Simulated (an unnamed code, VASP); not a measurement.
## Zr2Si3 in VASP and in the unnamed code

```xyz
5
Lattice="3.7442 0.0000 0.0000 -1.8721 3.2426 0.0000 0.0000 0.0000 7.7359" Properties=species:S:1:pos:R:3 pbc="T T T"
Zr    0.0000    2.1617    1.5225
Zr    1.8721    1.0809    6.2134
Si    0.0000    0.0000    0.0000
Si    0.0000    2.1617    4.4159
Si    1.8721    1.0809    3.3200
```

Alike in both runs: functional PBE; k mesh 6 × 6 × 4; occupations gaussian, width 0.1 eV; no spin polarisation.

The unnamed code relaxed the structure, and its values are those at the end. VASP's run is a single point on that final structure, the one shown.

|  | VASP | unnamed code |
| --- | --- | --- |
| version | VASP 6.6.1 | unnamed code |
| potentials or method | VASP PAW PBE potentials, release 64 (Zr_sv, Si) | scalar-relativistic, plane waves, PAW |
| plane-wave cutoff (eV) | 520 | 420 |
| valence electrons in the cell | 36 | 36 |

The unnamed code gave:

* gap on the k mesh at the Fermi level (eV): none
* pressure (GPa): 0.1
* rms of the force components (eV/Å): 0.003

Task: Estimate VASP's values.

Result: gap on the k mesh at the Fermi level (eV): none; pressure (GPa): 0.2; rms of the force components (eV/Å): 0.006.

A gap of «none» marks a metal or a gap that the smearing closes. With one functional, cell and mesh, what is left measures potentials, basis and numerics.

How long it took:

- unnamed code: 35 s of wall time on 1 thread of an Intel Xeon Platinum 8375C (Ice Lake), started by `dft run input.yaml --threads 1 --pin off --max-ram 2560MiB --backend cpu --events-out ev --progress --plain --runs-dir out`.

Each time is that of a single run on a host shared with other jobs, which can slow it. The unnamed code's time covers its whole relaxation, of 13 steps. The unnamed code was a development build.
